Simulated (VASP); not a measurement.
# CdSe (Pm-3n) in VASP: notebook, part 2 of 2

VASP 6.6.1. The steps go on from the part before.

**3. Single point, PBE**

This run uses another cell than the first one, of 32.38 Å³/atom.

INCAR reads:

```
SYSTEM = CdSe
ALGO = Normal
EDIFF = 1E-6
ENCUT = 500
GGA = PE
GGA_COMPAT = .FALSE.
ISIF = 2
ISMEAR = 0
LASPH = .TRUE.
LCHARG = .TRUE.
LELF = .TRUE.
LREAL = .FALSE.
LVHAR = .TRUE.
LWAVE = .FALSE.
NBANDS = 66
NELM = 120
PREC = Accurate
SIGMA = 0.1
```

KPOINTS reads:

```
k-points
0
G
  4 4 4
  0 0 0
```

POSCAR reads:

```
CdSe
1.0
    7.2967763000      0.0000000000      0.0000000000
    0.0000000000      7.2967763000      0.0000000000
    0.0000000000      0.0000000000      7.2967763000
Cd Se
6 6
Direct
    0.5000000000      0.0000000000      0.7500000000
    0.7500000000      0.5000000000      0.0000000000
    0.0000000000      0.7500000000      0.5000000000
    0.5000000000      0.0000000000      0.2500000000
    0.2500000000      0.5000000000      0.0000000000
    0.0000000000      0.2500000000      0.5000000000
    0.0000000000      0.5000000000      0.7500000000
    0.7500000000      0.0000000000      0.5000000000
    0.5000000000      0.7500000000      0.0000000000
    0.0000000000      0.5000000000      0.2500000000
    0.2500000000      0.0000000000      0.5000000000
    0.5000000000      0.2500000000      0.0000000000
```

Potentials or basis: VASP PAW PBE potentials, release 64 (Cd, Se).

Command:

```console
$ cat potpaw_PBE.64/Cd/POTCAR potpaw_PBE.64/Se/POTCAR > POTCAR
$ mpirun -np 1 vasp_std > vasp.out
```

OUTCAR:

```text
SYSTEM = CdSe
   EDIFF = 1E-6
   ENCUT = 500
   GGA = PE
   ISIF = 2
   ISMEAR = 0
   LASPH = .TRUE.
   LREAL = .FALSE.
   NELM = 120
   PREC = Accurate

 ion  position               nearest neighbor table
   1  0.500  0.000  0.750-   8 2.58   9 2.58  11 2.58  12 2.58   4 3.65   4 3.65
   2  0.750  0.500  0.000-   7 2.58   9 2.58  10 2.58  12 2.58   5 3.65   5 3.65
   3  0.000  0.750  0.500-   7 2.58   8 2.58  10 2.58  11 2.58   6 3.65   6 3.65
   4  0.500  0.000  0.250-   8 2.58   9 2.58  11 2.58  12 2.58   1 3.65   1 3.65
   5  0.250  0.500  0.000-   7 2.58   9 2.58  10 2.58  12 2.58   2 3.65   2 3.65
   6  0.000  0.250  0.500-   7 2.58   8 2.58  10 2.58  11 2.58   3 3.65   3 3.65
   7  0.000  0.500  0.750-   2 2.58   3 2.58   5 2.58   6 2.58
   8  0.750  0.000  0.500-   1 2.58   3 2.58   4 2.58   6 2.58
   9  0.500  0.750  0.000-   1 2.58   2 2.58   4 2.58   5 2.58
  10  0.000  0.500  0.250-   2 2.58   3 2.58   5 2.58   6 2.58
  11  0.250  0.000  0.500-   1 2.58   3 2.58   4 2.58   6 2.58
  12  0.500  0.250  0.000-   1 2.58   2 2.58   4 2.58   5 2.58

  LATTYP: Found a simple cubic cell.
 ALAT       =     7.2967763000

  Lattice vectors:

 A1 = (   7.2967763000,   0.0000000000,   0.0000000000)
 A2 = (   0.0000000000,   7.2967763000,   0.0000000000)
 A3 = (   0.0000000000,   0.0000000000,   7.2967763000)

Analysis of symmetry for initial positions (statically):
=====================================================================
 Subroutine PRICEL returns:
 Original cell was already a primitive cell.

 Routine SETGRP: Setting up the symmetry group for a
 simple cubic supercell.

 Subroutine GETGRP returns: Found 48 space group operations
 (whereof 24 operations were pure point group operations)
 out of a pool of 48 trial point group operations.

The static configuration has the point symmetry T_h .
 The point group associated with its full space group is O_h .

Analysis of symmetry for dynamics (positions and initial velocities):
=====================================================================
 Subroutine PRICEL returns:
 Original cell was already a primitive cell.

 Routine SETGRP: Setting up the symmetry group for a
 simple cubic supercell.

 Subroutine GETGRP returns: Found 48 space group operations
 (whereof 24 operations were pure point group operations)
 out of a pool of 48 trial point group operations.

The dynamic configuration has the point symmetry T_h .
 The point group associated with its full space group is O_h .

 Subroutine INISYM returns: Found 48 space group operations
 (whereof 24 operations are pure point group operations),
 and found     1 'primitive' translations

----------------------------------------------------------------------------------------

                                     Primitive cell

  volume of cell :     388.5019

  direct lattice vectors                    reciprocal lattice vectors
     7.296776300  0.000000000  0.000000000     0.137046822  0.000000000  0.000000000
     0.000000000  7.296776300  0.000000000     0.000000000  0.137046822  0.000000000
     0.000000000  0.000000000  7.296776300     0.000000000  0.000000000  0.137046822

  length of vectors
     7.296776300  7.296776300  7.296776300     0.137046822  0.137046822  0.137046822

  position of ions in fractional coordinates (direct lattice)
[... 68 lines left out ...]
   total plane-waves  NPLWV = 157464
   dimension x,y,z NGX =    54 NGY =   54 NGZ =   54
   dimension x,y,z NGXF=   108 NGYF=  108 NGZF=  108
   ions per type =               6   6
   NGX,Y,Z   is equivalent  to a cutoff of  12.30, 12.30, 12.30 a.u.
   NGXF,Y,Z  is equivalent  to a cutoff of  24.61, 24.61, 24.61 a.u.
 SYSTEM =  CdSe
   PREC   = accura    normal or accurate (medium, high low for compatibility)
   ISTART =      0    job   : 0-new  1-cont  2-samecut
   ICHARG =      2    charge: 1-file 2-atom 10-const
   ISPIN  =      1    spin polarized calculation?
   LNONCOLLINEAR =      F non collinear calculations
   LSORBIT =      F    spin-orbit coupling
   LASPH  =      T    aspherical Exc in radial PAW
   ENCUT  =  500.0 eV  36.75 Ry    6.06 a.u.  13.30 13.30 13.30*2*pi/ulx,y,z
   NELM   =    120;   NELMIN=  2; NELMDL= -5     # of ELM steps
   EDIFF  = 0.1E-05   stopping-criterion for ELM
   LREAL  =      F    real-space projection
   EDIFFG = 0.1E-04   stopping-criterion for IOM
   NSW    =      0    number of steps for IOM
   IBRION =     -1    ionic relax: 0-MD 1-quasi-New 2-CG
   NFREE  =      0    steps in history (QN), initial steepest desc. (CG)
   ISIF   =      2    stress and relaxation
   ISYM   =      2    0-nonsym 1-usesym 2-fastsym
   POTIM  = 0.5000    time-step for ionic-motion
   TEBEG  =    0.0;   TEEND  =   0.0 temperature during run
   PSTRESS=    0.0 pullay stress
   NELECT =     108.0000    total number of electrons
   NUPDOWN=      -1.0000    fix difference up-down
   EMIN   =  10.00;   EMAX   =-10.00  energy-range for DOS
   EFERMI =   0.00;   METHOD = LEGACY
   ISMEAR =     0;   SIGMA  =   0.10  broadening in eV -4-tet -1-fermi 0-gaus
   EFERMI_NEDOS =   21; number of points for ismear=-14 and -15
   IALGO  =     38    algorithm
   IMIX   =      4    mixing-type and parameters
     AMIX     =   0.40;   BMIX     =  1.00
     AMIX_MAG =   1.60;   BMIX_MAG =  1.00
  volume/ion in A,a.u.               =      32.38       218.48
  Fermi-wavevector in a.u.,A,eV,Ry     =   1.068444  2.019066 15.532035  1.141572
  Thomas-Fermi vector in A             =   2.204092
   LORBIT       =      0    0 simple, 1 ext, 2 COOP (PROOUT), +10 PAW based schemes
   GGA     = PE    functional components
   LHFCALC =     F    Hartree Fock is set to
   AEXX    =    0.0000 exact exchange contribution
   IVDW    =     0    specifies the selected vdW correction
   LEPSILON=     F    determine dielectric tensor
   LRPA    =     F    only Hartree local field effects (RPA)
 non-spin polarized calculation
 Gauss-broadening in eV      SIGMA  =   0.10
  energy-cutoff  :      500.00
  volume of cell :      388.50
 maximum number of plane-waves:      9952
 NGX is ok and might be reduce to    54

 number of electron     107.9999956 magnetization

 Free energy of the ion-electron system (eV)
  ---------------------------------------------------
  ext. energy  EPLUGINS =         0.00000000
  ---------------------------------------------------
  free energy    TOTEN  =       -31.12389978 eV

  energy without entropy =      -31.12389978  energy(sigma->0) =      -31.12389978

 E-fermi :   0.8410     XC(G=0):  -7.8958

 val. band max:        0.3727563998   @ k =   0.0000   0.0000   0.0000
 cond. band min:       1.3028335008   @ k =   0.0000   0.0000   0.0000
 fundamental gap:      0.9300771010
 Fermi energy:         0.8410286412

 k-point     1 :       0.0000    0.0000    0.0000
  band No.  band energies     occupation
      1     -12.6789      2.00000
      2     -12.3025      2.00000
      3     -12.3025      2.00000
      4     -12.0160      2.00000
      5     -12.0160      2.00000
      6     -12.0160      2.00000
[... 679 lines left out ...]
     65       5.0339      0.00000
     66       5.0339      0.00000

------------------------ aborting loop because EDIFF is reached ----------------------------------------

  FORCE on cell =-STRESS in cart. coord.  units (eV):
  Direction    XX          YY          ZZ          XY          YZ          ZX
  --------------------------------------------------------------------------------------
  -------------------------------------------------------------------------------------
  Total       15.8977762     15.8977762     15.8977762     -0.0000000      0.0000000      0.0000000
  in kB       65.5622524     65.5622524     65.5622524     -0.0000000      0.0000000      0.0000000
  external PRESSURE =      65.5622524 kB  Pullay stress =       0.0000000 kB

 VOLUME and BASIS-vectors are now :
 -----------------------------------------------------------------------------
  energy-cutoff  :      500.00
  volume of cell :      388.50
      direct lattice vectors                 reciprocal lattice vectors
     7.296776300  0.000000000  0.000000000     0.137046822  0.000000000  0.000000000
     0.000000000  7.296776300  0.000000000     0.000000000  0.137046822  0.000000000
     0.000000000  0.000000000  7.296776300     0.000000000  0.000000000  0.137046822

 POSITION                                       TOTAL-FORCE (eV/Angst)
 -----------------------------------------------------------------------------------
      3.64839      0.00000      5.47258         0.000000      0.000000      0.000000
      5.47258      3.64839      0.00000         0.000000     -0.000000     -0.000000
      0.00000      5.47258      3.64839         0.000000      0.000000     -0.000000
      3.64839      0.00000      1.82419        -0.000000     -0.000000     -0.000000
      1.82419      3.64839      0.00000        -0.000000      0.000000      0.000000
      0.00000      1.82419      3.64839        -0.000000     -0.000000     -0.000000
      0.00000      3.64839      5.47258         0.000000      0.000000      0.000000
      5.47258      0.00000      3.64839        -0.000000      0.000000      0.000000
      3.64839      5.47258      0.00000        -0.000000      0.000000      0.000000
      0.00000      3.64839      1.82419         0.000000      0.000000      0.000000
      1.82419      0.00000      3.64839         0.000000      0.000000      0.000000
      3.64839      1.82419      0.00000         0.000000      0.000000      0.000000
 -----------------------------------------------------------------------------------
    total drift:                                0.000000      0.000000      0.000000

  FREE ENERGIE OF THE ION-ELECTRON SYSTEM (eV)
  ---------------------------------------------------
  free  energy   TOTEN  =       -31.1238997784 eV

  energy  without entropy=      -31.1238997784  energy(sigma->0) =      -31.12389978
```

It took 5.2 min on 1 thread of Oxide Virtual Turin-like, shared host; peak memory 0.46 GiB.

What came out:

| Property | Result |
| --- | --- |
| Free energy | -31.1239 eV |
| Pressure | 6.6 GPa |
| Band gap on the k mesh | 0.93 eV |

Levels at points of the mesh, in eV from the valence-band top:
```csv
k point,band 50,band 51,band 52,band 53,band 54,band 55,band 56,band 57,band 58,band 59
"(0.00, 0.00, 0.00)",-1.43,-1.43,0.00,0.00,0.00,0.93,2.82,2.82,2.82,3.57
"(0.50, 0.00, 0.00)",-1.60,-0.82,-0.82,-0.19,-0.19,2.57,2.57,2.94,2.94,3.78
"(0.50, 0.50, 0.00)",-1.17,-0.97,-0.97,-0.92,-0.24,3.06,3.08,3.31,3.31,4.26
"(0.50, 0.50, 0.50)",-1.71,-1.24,-1.24,-1.24,-1.24,4.13,4.13,4.13,4.13,4.13
```

Caveat: the cell stands under pressure.

**4. Single point, PBE**

This run uses another cell than the first one, of 36.94 Å³/atom.

INCAR is that of step 3.

KPOINTS is that of step 3.

Changes to POSCAR since step 3:

```diff
@@ -2,5 +2,5 @@
 1.0
-    7.2967763000      0.0000000000      0.0000000000
-    0.0000000000      7.2967763000      0.0000000000
-    0.0000000000      0.0000000000      7.2967763000
+    7.6246867215      0.0000000000      0.0000000000
+    0.0000000000      7.6246867215      0.0000000000
+    0.0000000000      0.0000000000      7.6246867215
 Cd Se
```

Potentials or basis: VASP PAW PBE potentials, release 64 (Cd, Se).

Command:

```console
$ cat potpaw_PBE.64/Cd/POTCAR potpaw_PBE.64/Se/POTCAR > POTCAR
$ mpirun -np 1 vasp_std > vasp.out
```

OUTCAR:

```text
SYSTEM = CdSe
   EDIFF = 1E-6
   ENCUT = 500
   GGA = PE
   ISIF = 2
   ISMEAR = 0
   LASPH = .TRUE.
   LREAL = .FALSE.
   NELM = 120
   PREC = Accurate

 ion  position               nearest neighbor table
   1  0.500  0.000  0.750-   8 2.70   9 2.70  11 2.70  12 2.70
   2  0.750  0.500  0.000-   7 2.70   9 2.70  10 2.70  12 2.70
   3  0.000  0.750  0.500-   7 2.70   8 2.70  10 2.70  11 2.70
   4  0.500  0.000  0.250-   8 2.70   9 2.70  11 2.70  12 2.70
   5  0.250  0.500  0.000-   7 2.70   9 2.70  10 2.70  12 2.70
   6  0.000  0.250  0.500-   7 2.70   8 2.70  10 2.70  11 2.70
   7  0.000  0.500  0.750-   2 2.70   3 2.70   5 2.70   6 2.70
   8  0.750  0.000  0.500-   1 2.70   3 2.70   4 2.70   6 2.70
   9  0.500  0.750  0.000-   1 2.70   2 2.70   4 2.70   5 2.70
  10  0.000  0.500  0.250-   2 2.70   3 2.70   5 2.70   6 2.70
  11  0.250  0.000  0.500-   1 2.70   3 2.70   4 2.70   6 2.70
  12  0.500  0.250  0.000-   1 2.70   2 2.70   4 2.70   5 2.70

  LATTYP: Found a simple cubic cell.
 ALAT       =     7.6246867215

  Lattice vectors:

 A1 = (   7.6246867215,   0.0000000000,   0.0000000000)
 A2 = (   0.0000000000,   7.6246867215,   0.0000000000)
 A3 = (   0.0000000000,   0.0000000000,   7.6246867215)

Analysis of symmetry for initial positions (statically):
=====================================================================
 Subroutine PRICEL returns:
 Original cell was already a primitive cell.

 Routine SETGRP: Setting up the symmetry group for a
 simple cubic supercell.

 Subroutine GETGRP returns: Found 48 space group operations
 (whereof 24 operations were pure point group operations)
 out of a pool of 48 trial point group operations.

The static configuration has the point symmetry T_h .
 The point group associated with its full space group is O_h .

Analysis of symmetry for dynamics (positions and initial velocities):
[... 146 lines left out ...]
   LEPSILON=     F    determine dielectric tensor
   LRPA    =     F    only Hartree local field effects (RPA)
 non-spin polarized calculation
 Gauss-broadening in eV      SIGMA  =   0.10
  energy-cutoff  :      500.00
  volume of cell :      443.27
 maximum number of plane-waves:     11316
 NGX is ok and might be reduce to    56

 number of electron     107.9999970 magnetization

 Free energy of the ion-electron system (eV)
  ---------------------------------------------------
  ext. energy  EPLUGINS =         0.00000000
  ---------------------------------------------------
  free energy    TOTEN  =       -32.13240658 eV

  energy without entropy =      -32.13240645  energy(sigma->0) =      -32.13240651

 E-fermi :  -0.2206     XC(G=0):  -7.3762

 val. band max:       -0.5476120794   @ k =   0.0000   0.0000   0.0000
 cond. band min:       0.0884718461   @ k =   0.0000   0.0000   0.0000
 fundamental gap:      0.6360839256
 Fermi energy:        -0.2206495338

 k-point     1 :       0.0000    0.0000    0.0000
  band No.  band energies     occupation
      1     -12.8537      2.00000
      2     -12.5818      2.00000
      3     -12.5818      2.00000
      4     -12.3527      2.00000
      5     -12.3527      2.00000
      6     -12.3527      2.00000
[... 679 lines left out ...]
     65       4.2103      0.00000
     66       4.2103      0.00000

------------------------ aborting loop because EDIFF is reached ----------------------------------------

  FORCE on cell =-STRESS in cart. coord.  units (eV):
  Direction    XX          YY          ZZ          XY          YZ          ZX
  --------------------------------------------------------------------------------------
  -------------------------------------------------------------------------------------
  Total        0.2542163      0.2542163      0.2542163     -0.0000000      0.0000000      0.0000000
  in kB        0.9188572      0.9188572      0.9188572     -0.0000000      0.0000000      0.0000000
  external PRESSURE =       0.9188572 kB  Pullay stress =       0.0000000 kB

 VOLUME and BASIS-vectors are now :
 -----------------------------------------------------------------------------
  energy-cutoff  :      500.00
  volume of cell :      443.27
      direct lattice vectors                 reciprocal lattice vectors
     7.624686721  0.000000000  0.000000000     0.131152929  0.000000000  0.000000000
     0.000000000  7.624686721  0.000000000     0.000000000  0.131152929  0.000000000
     0.000000000  0.000000000  7.624686721     0.000000000  0.000000000  0.131152929

 POSITION                                       TOTAL-FORCE (eV/Angst)
 -----------------------------------------------------------------------------------
      3.81234      0.00000      5.71852        -0.000000      0.000000     -0.000000
      5.71852      3.81234      0.00000        -0.000000      0.000000      0.000000
      0.00000      5.71852      3.81234        -0.000000     -0.000000      0.000000
      3.81234      0.00000      1.90617         0.000000      0.000000      0.000000
      1.90617      3.81234      0.00000         0.000000     -0.000000     -0.000000
      0.00000      1.90617      3.81234        -0.000000      0.000000      0.000000
      0.00000      3.81234      5.71852         0.000000      0.000000      0.000000
      5.71852      0.00000      3.81234        -0.000000      0.000000     -0.000000
      3.81234      5.71852      0.00000         0.000000     -0.000000      0.000000
      0.00000      3.81234      1.90617        -0.000000      0.000000     -0.000000
      1.90617      0.00000      3.81234         0.000000     -0.000000      0.000000
      3.81234      1.90617      0.00000        -0.000000      0.000000     -0.000000
 -----------------------------------------------------------------------------------
    total drift:                                0.000000     -0.000000      0.000000

  FREE ENERGIE OF THE ION-ELECTRON SYSTEM (eV)
  ---------------------------------------------------
  free  energy   TOTEN  =       -32.1324065765 eV

  energy  without entropy=      -32.1324064476  energy(sigma->0) =      -32.13240651
```

stdout:

```text
POSCAR found type information on POSCAR CdSe
 POSCAR found :  2 types and      12 ions
 scaLAPACK will be used
 LDA part: xc-table for (Slater+PW92), standard interpolation
 POSCAR, INCAR and KPOINTS ok, starting setup
 FFT: planning ... GRIDC
 FFT: planning ... GRID_SOFT
 FFT: planning ... GRID
 WAVECAR not read
 entering main loop
```

Run time: 5.3 min. Hardware: 1 thread of Oxide Virtual Turin-like, shared host; peak memory 0.5 GiB.

What came out:

| Quantity | Value |
| --- | --- |
| Free energy | -32.1324 eV |
| Pressure | 0.1 GPa |
| Band gap on the k mesh | 0.64 eV |

Caveat: semilocal functionals underestimate gaps, and a narrow one can read as zero.

**5. Overview**

```tsv
cell	k mesh	gap on the mesh (eV)	pressure (GPa)
a = 7.617 Å, 12 atoms	2 × 2 × 2	0.63	0.3
a = 7.297 Å, 12 atoms	4 × 4 × 4	0.93	6.6
a = 7.625 Å, 12 atoms	4 × 4 × 4	0.64	0.1
```

Alike in all rows: task single point; level PBE; potentials or basis VASP PAW PBE potentials, release 64 (Cd, Se); no spin polarisation; cutoff (eV) 500; smearing gaussian 0.1 eV.

Caveats: semilocal functionals underestimate gaps, and a narrow one can read as zero (at least some runs); the cell stands under pressure (at least some runs).

Total energies depend on the potentials used, so only differences within one code and one set of settings carry meaning.
